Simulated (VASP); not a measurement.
# MgZn3O4 (Pm-3m) in VASP: a series of runs

The runs below take MgZn3O4 through relaxation of cell and atoms, with PBE.

Everything below comes from runs of VASP 6.6.1. Logs are shortened: lines on timing, memory, paths and dates and some standing lists are left out, and cuts for length are marked.

**1. The cell of the first run**

It takes space group Pm-3m (No. 221, cubic). The conventional cell has a = 4.598 Å, b = 4.598 Å, c = 4.598 Å, α = 90.00°, β = 90.00°, γ = 90.00°. Within 3.0 Å of Mg (site symmetry m-3m) lie 6 O at 2.30 Å. Zn (site symmetry 4/mmm) has 6 O at 2.30 Å within 3.0 Å. Within 3.0 Å of O (site symmetry 4/mmm) lie 2 Mg at 2.30 Å and 4 Zn at 2.30 Å. O (site symmetry m-3m) has 6 Zn at 2.30 Å within 3.0 Å.

**2. Relaxation of cell and atoms, PBE**

Input file INCAR:

```
PREC = Accurate
ENCUT = 600
EDIFF = 1E-6
ISMEAR = 0
SIGMA = 0.1
LREAL = F
LASPH = T
NELM = 80
ALGO = Normal
ISIF = 3
LWAVE = F
LCHARG = F
GGA = PE
IBRION = 2
NSW = 90
EDIFFG = -0.04
```

Input file KPOINTS:

```
Automatic mesh
0
Gamma
  4 4 4
```

Input file POSCAR:

```
MgZn3O4
1.0
    4.5982569100      0.0000000000      0.0000000000
    0.0000000000      4.5982569100      0.0000000000
    0.0000000000      0.0000000000      4.5982569100
Mg Zn O
1 3 4
Direct
    0.0000000000      0.0000000000      0.0000000000
    0.5000000000      0.0000000000      0.5000000000
    0.5000000000      0.5000000000      0.0000000000
    0.0000000000      0.5000000000      0.5000000000
    0.0000000000      0.5000000000      0.0000000000
    0.5000000000      0.5000000000      0.5000000000
    0.0000000000      0.0000000000      0.5000000000
    0.5000000000      0.0000000000      0.0000000000
```

Potentials or basis: VASP PAW PBE potentials, release 64 (Mg, Zn, O).

On the command line:

```sh
$ cat potpaw_PBE.64/Mg/POTCAR potpaw_PBE.64/Zn/POTCAR potpaw_PBE.64/O/POTCAR > POTCAR
$ mpirun -np 1 vasp_std > vasp.out
```

OUTCAR:

```text
PREC = Accurate
   ENCUT = 600
   EDIFF = 1E-6
   ISMEAR = 0
   LREAL = F
   LASPH = T
   NELM = 80
   ISIF = 3
   GGA = PE
   IBRION = 2
   NSW = 90
   EDIFFG = -0.04

 ion  position               nearest neighbor table
   1  0.000  0.000  0.000-   5 2.30   7 2.30   8 2.30   7 2.30   5 2.30   8 2.30   2 3.25   4 3.25
                             2 3.25   3 3.25   4 3.25   3 3.25   4 3.25   2 3.25   3 3.25   4 3.25
   2  0.500  0.000  0.500-   6 2.30   7 2.30   8 2.30   8 2.30   6 2.30   7 2.30   1 3.25   1 3.25
                             1 3.25   1 3.25
   3  0.500  0.500  0.000-   5 2.30   6 2.30   8 2.30   6 2.30   8 2.30   5 2.30   1 3.25   1 3.25
                             1 3.25   1 3.25
   4  0.000  0.500  0.500-   5 2.30   6 2.30   7 2.30   5 2.30   7 2.30   6 2.30   1 3.25   1 3.25
                             1 3.25   1 3.25
   5  0.000  0.500  0.000-   1 2.30   3 2.30   4 2.30   4 2.30   1 2.30   3 2.30
   6  0.500  0.500  0.500-   2 2.30   3 2.30   4 2.30   3 2.30   2 2.30   4 2.30
   7  0.000  0.000  0.500-   1 2.30   2 2.30   4 2.30   1 2.30   4 2.30   2 2.30
   8  0.500  0.000  0.000-   1 2.30   2 2.30   3 2.30   2 2.30   3 2.30   1 2.30

  LATTYP: Found a simple cubic cell.
 ALAT       =     4.5982569100

  Lattice vectors:

 A1 = (   4.5982569100,   0.0000000000,   0.0000000000)
 A2 = (   0.0000000000,   4.5982569100,   0.0000000000)
 A3 = (   0.0000000000,   0.0000000000,   4.5982569100)

Analysis of symmetry for initial positions (statically):
=====================================================================
 Subroutine PRICEL returns:
 Original cell was already a primitive cell.

 Routine SETGRP: Setting up the symmetry group for a
 simple cubic supercell.

 Subroutine GETGRP returns: Found 48 space group operations
 (whereof 48 operations were pure point group operations)
 out of a pool of 48 trial point group operations.

The static configuration has the point symmetry O_h .

Analysis of symmetry for dynamics (positions and initial velocities):
=====================================================================
 Subroutine PRICEL returns:
 Original cell was already a primitive cell.

 Routine SETGRP: Setting up the symmetry group for a
 simple cubic supercell.

 Subroutine GETGRP returns: Found 48 space group operations
 (whereof 48 operations were pure point group operations)
 out of a pool of 48 trial point group operations.

The dynamic configuration has the point symmetry O_h .

 Subroutine INISYM returns: Found 48 space group operations
 (whereof 48 operations are pure point group operations),
 and found     1 'primitive' translations

----------------------------------------------------------------------------------------

                                     Primitive cell

  volume of cell :      97.2254

  direct lattice vectors                    reciprocal lattice vectors
     4.598256910  0.000000000  0.000000000     0.217473712  0.000000000  0.000000000
     0.000000000  4.598256910  0.000000000     0.000000000  0.217473712  0.000000000
     0.000000000  0.000000000  4.598256910     0.000000000  0.000000000  0.217473712

  length of vectors
     4.598256910  4.598256910  4.598256910     0.217473712  0.217473712  0.217473712

  position of ions in fractional coordinates (direct lattice)
     0.000000000  0.000000000  0.000000000
     0.500000000  0.000000000  0.500000000
     0.500000000  0.500000000  0.000000000
     0.000000000  0.500000000  0.500000000
     0.000000000  0.500000000  0.000000000
     0.500000000  0.500000000  0.500000000
     0.000000000  0.000000000  0.500000000
     0.500000000  0.000000000  0.000000000

  ion indices of the primitive-cell ions
   primitive index   ion index
                 1           1
                 2           2
                 3           3
                 4           4
                 5           5
                 6           6
                 7           7
                 8           8

----------------------------------------------------------------------------------------

 KPOINTS: Automatic mesh

Automatic generation of k-mesh.
 Grid dimensions read from file:
 generate k-points for:    4    4    4

 Generating k-lattice:

  Cartesian coordinates                     Fractional coordinates (reciprocal lattice)
     0.054368428  0.000000000  0.000000000     0.250000000  0.000000000  0.000000000
     0.000000000  0.054368428  0.000000000     0.000000000  0.250000000  0.000000000
     0.000000000  0.000000000  0.054368428     0.000000000  0.000000000  0.250000000

  Length of vectors
     0.054368428  0.054368428  0.054368428

  Shift w.r.t. Gamma in fractional coordinates (k-lattice)
     0.000000000  0.000000000  0.000000000

 Subroutine IBZKPT returns following result:
 ===========================================

 Found     10 irreducible k-points:

 Following reciprocal coordinates:
            Coordinates               Weight
  0.000000  0.000000  0.000000      1.000000
  0.250000  0.000000  0.000000      6.000000
  0.500000  0.000000  0.000000      3.000000
  0.250000  0.250000  0.000000     12.000000
  0.500000  0.250000  0.000000     12.000000
  0.500000  0.500000  0.000000      3.000000
  0.250000  0.250000  0.250000      8.000000
  0.500000  0.250000  0.250000     12.000000
  0.500000  0.500000  0.250000      6.000000
  0.500000  0.500000  0.500000      1.000000
   k-points           NKPTS =     10   k-points in BZ     NKDIM =     10   number of bands    NBANDS=     37
   number of dos      NEDOS =    301   number of ions     NIONS =      8
   total plane-waves  NPLWV =  64000
   dimension x,y,z NGX =    40 NGY =   40 NGZ =   40
   dimension x,y,z NGXF=    80 NGYF=   80 NGZF=   80
   ions per type =               1   3   4
   NGX,Y,Z   is equivalent  to a cutoff of  14.46, 14.46, 14.46 a.u.
   NGXF,Y,Z  is equivalent  to a cutoff of  28.92, 28.92, 28.92 a.u.
 SYSTEM =  unknown system
   PREC   = accura    normal or accurate (medium, high low for compatibility)
   ISTART =      0    job   : 0-new  1-cont  2-samecut
   ICHARG =      2    charge: 1-file 2-atom 10-const
   ISPIN  =      1    spin polarized calculation?
   LNONCOLLINEAR =      F non collinear calculations
   LSORBIT =      F    spin-orbit coupling
   LASPH  =      T    aspherical Exc in radial PAW
   ENCUT  =  600.0 eV  44.10 Ry    6.64 a.u.   9.18  9.18  9.18*2*pi/ulx,y,z
   NELM   =     80;   NELMIN=  2; NELMDL= -5     # of ELM steps
   EDIFF  = 0.1E-05   stopping-criterion for ELM
   LREAL  =      F    real-space projection
   EDIFFG = -.4E-01   stopping-criterion for IOM
   NSW    =     90    number of steps for IOM
   IBRION =      2    ionic relax: 0-MD 1-quasi-New 2-CG
   NFREE  =      1    steps in history (QN), initial steepest desc. (CG)
   ISIF   =      3    stress and relaxation
   ISYM   =      2    0-nonsym 1-usesym 2-fastsym
   POTIM  = 0.5000    time-step for ionic-motion
   TEBEG  =    0.0;   TEEND  =   0.0 temperature during run
   PSTRESS=    0.0 pullay stress
   NELECT =      62.0000    total number of electrons
   NUPDOWN=      -1.0000    fix difference up-down
   EMIN   =  10.00;   EMAX   =-10.00  energy-range for DOS
   EFERMI =   0.00;   METHOD = LEGACY
   ISMEAR =     0;   SIGMA  =   0.10  broadening in eV -4-tet -1-fermi 0-gaus
   EFERMI_NEDOS =   21; number of points for ismear=-14 and -15
   IALGO  =     38    algorithm
   IMIX   =      4    mixing-type and parameters
     AMIX     =   0.40;   BMIX     =  1.00
     AMIX_MAG =   1.60;   BMIX_MAG =  1.00
  volume/ion in A,a.u.               =      12.15        82.01
  Fermi-wavevector in a.u.,A,eV,Ry     =   1.409112  2.662835 27.015680  1.985596
  Thomas-Fermi vector in A             =   2.531201
   LORBIT       =      0    0 simple, 1 ext, 2 COOP (PROOUT), +10 PAW based schemes
   GGA     = PE    functional components
   LHFCALC =     F    Hartree Fock is set to
   AEXX    =    0.0000 exact exchange contribution
   IVDW    =     0    specifies the selected vdW correction
   LEPSILON=     F    determine dielectric tensor
   LRPA    =     F    only Hartree local field effects (RPA)
 conjugate gradient relaxation of ions
 non-spin polarized calculation
 Gauss-broadening in eV      SIGMA  =   0.10
  energy-cutoff  :      600.00
  volume of cell :       97.23
 maximum number of plane-waves:      3294
 NGX is ok and might be reduce to    40
   NGX = 19   NGY = 19   NGZ = 19

--------------------------------------- Ionic step        1  -------------------------------------------

 number of electron      61.9999972 magnetization

 Free energy of the ion-electron system (eV)
  ---------------------------------------------------
  ext. energy  EPLUGINS =         0.00000000
  ---------------------------------------------------
  free energy    TOTEN  =       -36.61492180 eV

  energy without entropy =      -36.61389951  energy(sigma->0) =      -36.61441066

 E-fermi :   1.2639     XC(G=0): -10.8118

 val. band max:        1.1228812152   @ k =   0.5000   0.5000   0.5000
 cond. band min:       1.3520581941   @ k =   0.0000   0.0000   0.0000
 fundamental gap:      0.2291769789
 Fermi energy:         1.2639472945

 k-point     1 :       0.0000    0.0000    0.0000
  band No.  band energies     occupation
      1     -15.7762      2.00000
      2     -14.9045      2.00000
      3     -14.8168      2.00000
      4     -14.8168      2.00000
      5      -3.8028      2.00000
      6      -3.8028      2.00000
[... 470 lines left out ...]
  energy  without entropy=      -37.8173239195  energy(sigma->0) =      -37.81732392

--------------------------------------- Ionic step        3  -------------------------------------------

 number of electron      61.9999978 magnetization

 Free energy of the ion-electron system (eV)
  ---------------------------------------------------
  ext. energy  EPLUGINS =         0.00000000
  ---------------------------------------------------
  free energy    TOTEN  =       -37.88857398 eV

  energy without entropy =      -37.88857398  energy(sigma->0) =      -37.88857398

 E-fermi :   3.3111     XC(G=0): -11.7990

 val. band max:        2.8089012645   @ k =   0.5000   0.5000   0.5000
 cond. band min:       3.8159924715   @ k =   0.0000   0.0000   0.0000
 fundamental gap:      1.0070912070
 Fermi energy:         3.3110943299

 k-point     1 :       0.0000    0.0000    0.0000
  band No.  band energies     occupation
      1     -15.4864      2.00000
      2     -14.1587      2.00000
      3     -14.0481      2.00000
      4     -14.0481      2.00000
      5      -2.4647      2.00000
      6      -2.4647      2.00000
[... 424 lines left out ...]
  FREE ENERGIE OF THE ION-ELECTRON SYSTEM (eV)
  ---------------------------------------------------
  free  energy   TOTEN  =       -37.8885739797 eV

  energy  without entropy=      -37.8885739797  energy(sigma->0) =      -37.88857398

 reached required accuracy - stopping structural energy minimisation
```

Wall time 2.4 min (1 thread of Intel Xeon Platinum 8488C (Sapphire Rapids), shared host); peak memory 0.26 GiB.

What came out:

| Property | Result |
| --- | --- |
| Free energy | -37.8886 eV |
| Relaxed volume | 10.04 Å³/atom |
| Relaxed cell | a = 4.315 Å, b = 4.315 Å, c = 4.315 Å, α = 90.00°, β = 90.00°, γ = 90.00° |
| Space group after relaxing (to 0.05 Å) | Pm-3m (No. 221) |
| Energy gained by relaxing | 159.2 meV/atom |
| Ionic steps | 3 |
| Pressure after relaxing | 0.1 GPa |
| Band gap on the k mesh | 1.01 eV, indirect (least direct gap 2.23 eV) |

Step by step:
```
step  energy change (eV)  largest force (eV/Å)  pressure (GPa)  volume (Å³)
   1              0.0000                0.0000          -20.28        97.23
   2             -1.2024                0.0000            7.39        77.15
   3             -1.2737                0.0000            0.09        80.34
```

Final structure:
```
CELL_PARAMETERS angstrom
4.31492 0.00000 0.00000
0.00000 4.31492 0.00000
0.00000 0.00000 4.31492
ATOMIC_POSITIONS crystal
Mg 0.00000 0.00000 0.00000
Zn 0.50000 0.00000 0.50000
Zn 0.50000 0.50000 0.00000
Zn 0.00000 0.50000 0.50000
O 0.00000 0.50000 0.00000
O 0.50000 0.50000 0.50000
O 0.00000 0.00000 0.50000
O 0.50000 0.00000 0.00000
```

Caveat: the volume moved by over 15 % at a fixed basis, so the end points are rough.

**3. Relaxation of cell and atoms, PBE**

This run uses another cell than the first one, of 10.03 Å³/atom, 0.825 times its volume.

Input file INCAR:

```
SYSTEM = MgZn3O4
PREC = Accurate
ENCUT = 600
EDIFF = 1E-7
ISMEAR = 0
SIGMA = 0.02
LREAL = .FALSE.
LASPH = .TRUE.
NELM = 60
ALGO = Normal
ISIF = 3
LWAVE = .FALSE.
LCHARG = .FALSE.
GGA = PE
IBRION = 2
NSW = 100
EDIFFG = -0.01
```

Input file KPOINTS:

```
Automatic mesh
0
G
  6 6 6
  0 0 0
```

Edit POSCAR of step 2 so:

```diff
@@ -2,5 +2,5 @@
 1.0
-    4.5982569100      0.0000000000      0.0000000000
-    0.0000000000      4.5982569100      0.0000000000
-    0.0000000000      0.0000000000      4.5982569100
+    4.3133045233      0.0000000000      0.0000000000
+    0.0000000000      4.3133045233      0.0000000000
+    0.0000000000      0.0000000000      4.3133045233
 Mg Zn O
```

Potentials or basis: VASP PAW PBE potentials, release 64 (Mg, Zn, O).

On the command line:

```sh
$ cat potpaw_PBE.64/Mg/POTCAR potpaw_PBE.64/Zn/POTCAR potpaw_PBE.64/O/POTCAR > POTCAR
$ mpirun -np 1 vasp_std > vasp.out
```

OUTCAR:

```text
SYSTEM = MgZn3O4
   PREC = Accurate
   ENCUT = 600
   EDIFF = 1E-7
   ISMEAR = 0
   LREAL = .FALSE.
   LASPH = .TRUE.
   NELM = 60
   ISIF = 3
   GGA = PE
   IBRION = 2
   NSW = 100
   EDIFFG = -0.01

 ion  position               nearest neighbor table
   1  0.000  0.000  0.000-   5 2.16   7 2.16   8 2.16   7 2.16   5 2.16   8 2.16   2 3.05   4 3.05
                             2 3.05   3 3.05   4 3.05   3 3.05   4 3.05   2 3.05   3 3.05   4 3.05
   2  0.500  0.000  0.500-   6 2.16   7 2.16   8 2.16   8 2.16   6 2.16   7 2.16   1 3.05   1 3.05
[... 1067 lines left out ...]
  Total       -0.0732928     -0.0732928     -0.0732928     -0.0000000      0.0000000     -0.0000000
  in kB       -1.4591538     -1.4591538     -1.4591538     -0.0000000      0.0000000     -0.0000000
  external PRESSURE =      -1.4591538 kB  Pullay stress =       0.0000000 kB

 VOLUME and BASIS-vectors are now :
 -----------------------------------------------------------------------------
  energy-cutoff  :      600.00
  volume of cell :       80.48
      direct lattice vectors                 reciprocal lattice vectors
     4.317413192 -0.000000000  0.000000000     0.231620175  0.000000000  0.000000000
    -0.000000000  4.317413192 -0.000000000     0.000000000  0.231620175  0.000000000
    -0.000000000 -0.000000000  4.317413192    -0.000000000  0.000000000  0.231620175

 POSITION                                       TOTAL-FORCE (eV/Angst)
 -----------------------------------------------------------------------------------
      0.00000      0.00000      0.00000         0.000000      0.000000      0.000000
      2.15871     -0.00000      2.15871        -0.000000     -0.000000      0.000000
      2.15871      2.15871     -0.00000         0.000000      0.000000      0.000000
     -0.00000      2.15871      2.15871        -0.000000     -0.000000      0.000000
     -0.00000      2.15871     -0.00000         0.000000      0.000000      0.000000
      2.15871      2.15871      2.15871         0.000000      0.000000      0.000000
     -0.00000     -0.00000      2.15871         0.000000     -0.000000      0.000000
      2.15871     -0.00000      0.00000         0.000000      0.000000      0.000000
 -----------------------------------------------------------------------------------
    total drift:                                0.000000      0.000000      0.000000

  FREE ENERGIE OF THE ION-ELECTRON SYSTEM (eV)
  ---------------------------------------------------
  free  energy   TOTEN  =       -37.8503874425 eV

  energy  without entropy=      -37.8503874425  energy(sigma->0) =      -37.85038744

 reached required accuracy - stopping structural energy minimisation
```

OSZICAR:

```text
N       E                     dE             d eps       ncg     rms          rms(c)
DAV:   1     0.676278491022E+03    0.67628E+03   -0.33661E+04  1496   0.262E+03
[... 19 lines left out ...]
DAV:   1    -0.378551897839E+02   -0.49057E-02   -0.80310E-02  1818   0.431E+00    0.504E-01
DAV:   2    -0.378509360872E+02    0.42537E-02   -0.16264E-02  1895   0.206E+00    0.183E-01
DAV:   3    -0.378505232322E+02    0.41285E-03   -0.60932E-04  1921   0.510E-01    0.954E-02
DAV:   4    -0.378503898117E+02    0.13342E-03   -0.23029E-04  2372   0.201E-01    0.198E-02
DAV:   5    -0.378503879997E+02    0.18120E-05   -0.59978E-05  1767   0.637E-02    0.872E-03
DAV:   6    -0.378503874419E+02    0.55777E-06   -0.10689E-05  1790   0.236E-02    0.264E-03
DAV:   7    -0.378503874425E+02   -0.57753E-09   -0.85397E-07  1644   0.939E-03
   2 F= -.37850387E+02 E0= -.37850387E+02  d E =-.103356E-03
```

CONTCAR:

```text
MgZn3O4
   1.00000000000000
     4.3174131924791626   -0.0000000000000000    0.0000000000000000
    -0.0000000000000000    4.3174131924791626   -0.0000000000000000
    -0.0000000000000000   -0.0000000000000000    4.3174131924791626
  Mg              Zn              O
     1     3     4
Direct
     0.0000000000000000    0.0000000000000000    0.0000000000000000
     0.5000000000000000    0.0000000000000000    0.5000000000000000
     0.5000000000000000    0.5000000000000000    0.0000000000000000
     0.0000000000000000    0.5000000000000000    0.5000000000000000
     0.0000000000000000    0.5000000000000000    0.0000000000000000
     0.5000000000000000    0.5000000000000000    0.5000000000000000
     0.0000000000000000    0.0000000000000000    0.5000000000000000
     0.5000000000000000    0.0000000000000000    0.0000000000000000

  0.00000000E+00  0.00000000E+00  0.00000000E+00
  0.00000000E+00  0.00000000E+00  0.00000000E+00
  0.00000000E+00  0.00000000E+00  0.00000000E+00
  0.00000000E+00  0.00000000E+00  0.00000000E+00
  0.00000000E+00  0.00000000E+00  0.00000000E+00
  0.00000000E+00  0.00000000E+00  0.00000000E+00
  0.00000000E+00  0.00000000E+00  0.00000000E+00
  0.00000000E+00  0.00000000E+00  0.00000000E+00
```

Run time: 2.3 min. Hardware: 1 thread of Intel Xeon Platinum 8488C (Sapphire Rapids), shared host; peak memory 0.23 GiB.

What came out:

| Property | Result |
| --- | --- |
| Free energy | -37.8504 eV |
| Relaxed volume | 10.06 Å³/atom |
| Relaxed cell | a = 4.317 Å, b = 4.317 Å, c = 4.317 Å, α = 90.00°, β = 90.00°, γ = 90.00° |
| Space group after relaxing (to 0.05 Å) | Pm-3m (No. 221) |
| Energy gained by relaxing | 0.0 meV/atom |
| Ionic steps | 2 |
| Pressure after relaxing | -0.1 GPa |
| Band gap on the k mesh | 1.00 eV, indirect (least direct gap 2.22 eV) |

Step by step:
```tsv
step	energy change (eV)	largest force (eV/Å)	pressure (GPa)	volume (Å³)
1	0.0000	0.0000	0.32	80.25
2	-0.0001	0.0000	-0.15	80.48
```

Final structure:
```xyz
8
Lattice="4.3174 0.0000 0.0000 0.0000 4.3174 0.0000 0.0000 0.0000 4.3174" Properties=species:S:1:pos:R:3 pbc="T T T"
Mg    0.0000    0.0000    0.0000
Zn    2.1587    0.0000    2.1587
Zn    2.1587    2.1587    0.0000
Zn    0.0000    2.1587    2.1587
O     0.0000    2.1587    0.0000
O     2.1587    2.1587    2.1587
O     0.0000    0.0000    2.1587
O     2.1587    0.0000    0.0000
```

Levels at points of the mesh, in eV from the valence-band top:
| k point | band 28 | band 29 | band 30 | band 31 | band 32 | band 33 | band 34 | band 35 |
| --- | --- | --- | --- | --- | --- | --- | --- | --- |
| (0.00, 0.00, 0.00) | -2.51 | -1.22 | -1.22 | -1.22 | 1.00 | 4.01 | 4.01 | 7.57 |
| (0.50, 0.00, 0.00) | -1.90 | -1.90 | -1.60 | -1.60 | 4.71 | 5.06 | 6.62 | 8.62 |
| (0.50, 0.50, 0.00) | -1.67 | -0.15 | -0.15 | -0.12 | 6.54 | 6.70 | 6.70 | 7.08 |
| (0.50, 0.50, 0.50) | -0.12 | 0.00 | 0.00 | 0.00 | 5.30 | 5.67 | 5.67 | 5.67 |
